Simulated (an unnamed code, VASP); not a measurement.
Na: VASP beside the unnamed code

Contents of INCAR:

```
ALGO = Fast ; EDIFF = 1E-7
ENCUT = 520 ; GGA = PS
ISIF = 2 ; ISMEAR = 0
LASPH = True ; LCHARG = True
LELF = True ; LREAL = False
LVHAR = True ; LWAVE = False
NBANDS = 10 ; NELM = 60
PREC = Accurate ; SIGMA = 0.15
```

Contents of KPOINTS:

```
k-points
0
Gamma
  16 16 16
```

Contents of POSCAR:

```
Na
1.0
   -2.0116250000      2.0116250000      2.0116250000
    2.0116250000     -2.0116250000      2.0116250000
    2.0116250000      2.0116250000     -2.0116250000
Na
1
Direct
    0.0000000000      0.0000000000      0.0000000000
```

Input for the unnamed code:

```yaml
crystal:
  lattice:
    - [-2.011625, 2.011625, 2.011625]
    - [2.011625, -2.011625, 2.011625]
    - [2.011625, 2.011625, -2.011625]
  atoms:
    - { symbol: Na, position: [0.0, 0.0, 0.0] }
basis:
  ecutwfc: 420
kpoints:
  mp_grid: { grid: [16, 16, 16] }
hamiltonian:
  xc: pbesol
scf:
  occupations: { method: gaussian, width: 0.15 }
output:
  forces: true
  stress: true
  eigenvalues: true
```

Change from the starting cell: strain -0.050 along x and y, -0.050 along z, atoms carried along.

Alike in both runs: task single point; functional PBEsol; k mesh 16 × 16 × 16; occupations gaussian, width 0.15 eV; no spin polarisation.

|  | VASP | unnamed code |
| --- | --- | --- |
| version | VASP 6.6.1 | unnamed code |
| potentials or method | VASP PAW PBE potentials, release 64 (Na_pv) | scalar-relativistic, plane waves, PAW |
| plane-wave cutoff (eV) | 520 | 420 |
| valence electrons in the cell | 7 | 9 |

|  | VASP | unnamed code | unnamed code less VASP |
| --- | --- | --- | --- |
| gap on the k mesh at the Fermi level (eV) | none | none | - |
| pressure (GPa) | 1.0 | 1.0 | -0.01 |

VASP's potentials were made for PBE, not for PBEsol. A gap of «none» marks a metal or a gap that the smearing closes. VASP's potentials hold 7 valence electrons a cell and the unnamed code's 9, so a difference there can come from the potentials and not from the codes.
